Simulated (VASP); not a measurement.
Runs of VASP 6.6.1 on As. The structure is that of space group P6_3/mmc (No. 194), or close to it. The cells are those of the table. This isn't the form of As at room conditions, which is rhombohedral.

| task | level | spin | cell | cutoff (eV) | gap on the mesh (eV) | pressure (GPa) |
| --- | --- | --- | --- | --- | --- | --- |
| electric field gradients | PBEsol | off | a = 2.983, b = 2.983, c = 5.005 Å, angles 90.0, 90.0, 120.0°, 2 atoms | 520 | none | (a) |
| single point | PBE | off | a = 2.983, b = 2.983, c = 5.005 Å, angles 90.0, 90.0, 120.0°, 2 atoms | 520 | none | 0.0 |
| relaxation of cell and atoms | PBE | off | relaxed from a = 2.512, b = 2.512, c = 4.070 Å, angles 90.0, 90.0, 120.0°, 2 atoms | 600 | none | 0.0 |
| single point | PBE | non-collinear, zero start, SOC | a = 2.983, b = 2.983, c = 5.005 Å, angles 90.0, 90.0, 120.0°, 2 atoms | 520 | - | 0.1 |

Alike in all rows: potentials or basis VASP PAW PBE potentials, release 64 (As); k mesh 15 × 15 × 8; smearing fermi-dirac 0.08 eV.

Estimate the missing entries.

(a) -3.8.

Caveats: the cell stands under tension (at least some runs); the PAW data sets were made with another functional, which shifts forces and pressure a little (at least some runs).

A k mesh can miss the band edges, and rows without SOC leave out spin-orbit coupling on As.

A gap of «none» marks levels without a gap at the run's occupations.

Cost: 4 timed runs behind this (inputs of 2 atoms) took 20 s to 2 min of wall time each, on one MPI rank of Intel Xeon Platinum 8488C (Sapphire Rapids). Of these: PBE single point, 20 s; PBE single point with spin-orbit coupling, 99 s; PBE cell relaxation, 2 min. Launch command of the longest: `mpirun -np 1 vasp_std > vasp.out`. Each time covers all that its run computed. The hosts were shared, so the times are rough.
